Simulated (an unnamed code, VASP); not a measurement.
# Ge: VASP beside the unnamed code

File INCAR:

```
SYSTEM = Ge
ALGO = Normal
EDIFF = 1E-6
EDIFFG = -0.04
ENCUT = 600
GGA = PS
IBRION = 2
ISIF = 3
ISMEAR = 0
LASPH = .True.
LCHARG = .False.
LREAL = .False.
LWAVE = .False.
NELM = 60
NSW = 90
PREC = Accurate
SIGMA = 0.1
```

Contents of KPOINTS:

```
k-points
0
Gamma
  6 6 2
  0 0 0
```

POSCAR

```
Ge
1.0
    2.9962801600     -1.9803119734      0.0000000000
    2.9962801600      1.9803119734      0.0000000000
    0.0000000000      0.0000000000      8.0781860689
Ge
4
Direct
    0.8500000000      0.1500000000      0.1170000000
    0.6500000000      0.3500000000      0.6170000000
    0.1500000000      0.8500000000      0.8830000000
    0.3500000000      0.6500000000      0.3830000000
```

Input for the unnamed code:

```yaml
crystal:
  lattice:
    - [2.99628016, -1.9803119734, 0.0]
    - [2.99628016, 1.9803119734, 0.0]
    - [0.0, 0.0, 8.0781860689]
  atoms:
    - { symbol: Ge, position: [0.85, 0.15, 0.117] }
    - { symbol: Ge, position: [0.65, 0.35, 0.617] }
    - { symbol: Ge, position: [0.15, 0.85, 0.883] }
    - { symbol: Ge, position: [0.35, 0.65, 0.383] }
basis:
  ecutwfc: 420
kpoints:
  mp_grid: { grid: [6, 6, 2] }
hamiltonian:
  xc: pbesol
scf:
  occupations: { method: gaussian, width: 0.1 }
  lower_state_search: "off"
output:
  forces: true
  stress: true
  eigenvalues: true
relax:
  adjacent_minimum: "off"
  f_tol: 0.04
  max_steps: 70
  cell: { stress_tol: 0.4 }
```

Alike in both runs: task relaxation of cell and atoms; functional PBEsol; k mesh 6 × 6 × 2; occupations gaussian, width 0.1 eV; no spin polarisation.

|  | VASP | unnamed code |
| --- | --- | --- |
| version | VASP 6.6.1 | unnamed code |
| potentials or method | VASP PAW PBE potentials, release 64 (Ge_d), cutoff 600 eV | scalar-relativistic, plane waves, PAW |
| valence electrons in the cell | 56 | 56 |

```csv
,VASP,unnamed code,unnamed code less VASP
"gap on the k mesh at the Fermi level, each at its own relaxed structure (eV)",none,none,-
relaxed volume (Å³/atom),18.50,18.50,-0.001
relaxed cell length with the largest relative difference (Å),7.667,7.659,-0.0080
```

VASP's potentials were made for PBE, not for PBEsol. A gap of «none» marks a metal or a gap that the smearing closes.

The k mesh is coarse, so the values compare programs but aren't converged. Noted on VASP's run: the volume moved by over 15 %.
